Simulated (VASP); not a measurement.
Wanted: the native input for a VASP 6.6.1 run.

* Task: relaxation of cell and atoms
* Functional: PBE
* Potentials or basis: VASP PAW PBE potentials, release 64 (Ti_sv, Al)
* Cutoff: 600 eV
* k mesh: 6 × 6 × 4
* Occupations: gaussian, width 0.1 eV
* Spin: no spin polarisation
* Dipole correction: no
* Further INCAR settings: ALGO = Normal; EDIFF = 1e-06; IBRION = 2; EDIFFG = -0.04; NSW = 90; ISIF = 3

The structure of Ti3Al lies in POSCAR:

```
Ti3Al
1.0
    3.5831262000      0.0000000000      0.0000000000
   -1.7915631000      3.1030783200      0.0000000000
    0.0000000000      0.0000000000      6.2676812500
Ti Al
3 1
Direct
    0.3241375600      0.0000000000      0.0000000000
    0.0000000000      0.3241375600      0.0000000000
    0.6758624400      0.6758624400      0.0000000000
    0.0000000000      0.0000000000      0.5000000000
```

The cell was generated, and may not be a known phase.

The input as run:

INCAR

```
SYSTEM = Ti3Al
PREC     = Accurate       ! precision mode
ENCUT    = 600            ! plane-wave cutoff, eV
EDIFF    = 1E-6           ! SCF threshold, eV
ISMEAR   = 0              ! smearing method
SIGMA    = 0.1            ! smearing width, eV
LREAL    = .FALSE.        ! projectors in reciprocal space
LASPH    = .TRUE.         ! aspherical terms in the spheres
NELM     = 100            ! most SCF steps
ALGO     = Normal         ! electronic algorithm
ISIF     = 3              ! what is computed and relaxed
LWAVE    = .FALSE.        ! write WAVECAR
LCHARG   = .FALSE.        ! write CHGCAR
GGA      = PE             ! functional
IBRION   = 2              ! ionic algorithm
NSW      = 90             ! ionic steps
EDIFFG   = -0.04          ! ionic threshold
```

KPOINTS

```
Automatic mesh
0
G
  6 6 4
  0 0 0
```

Potentials or basis: VASP PAW PBE potentials, release 64 (Ti_sv, Al).

The run is started by

```sh
$ cat potpaw_PBE.64/Ti_sv/POTCAR potpaw_PBE.64/Al/POTCAR > POTCAR
$ mpirun -np 1 vasp_std > vasp.out
```

Results of the run:

The relaxed volume is 21.83 Å³/atom. The relaxed cell is a = 4.732 Å, b = 4.732 Å, c = 4.502 Å, α = 90.00°, β = 90.00°, γ = 120.00°. The space group after relaxing (to 0.1 Å) is P-62m (No. 189) and the energy gained by relaxing is 2386.3 meV/atom. The ionic steps are 12, the pressure after relaxing is 0.0 GPa and the largest force after relaxing is 0.034 eV/Å. The band gap on the k mesh is zero (an odd number of electrons rules out a gap without spin polarisation).

Caveat: the volume moved by over 15 % at a fixed basis, so the end points are rough; the highest band is partly filled, so the run has too few bands.

Wall time 8.1 min on 1 thread of Intel Xeon 8259CL, on a shared host, peak memory 0.23 GiB.
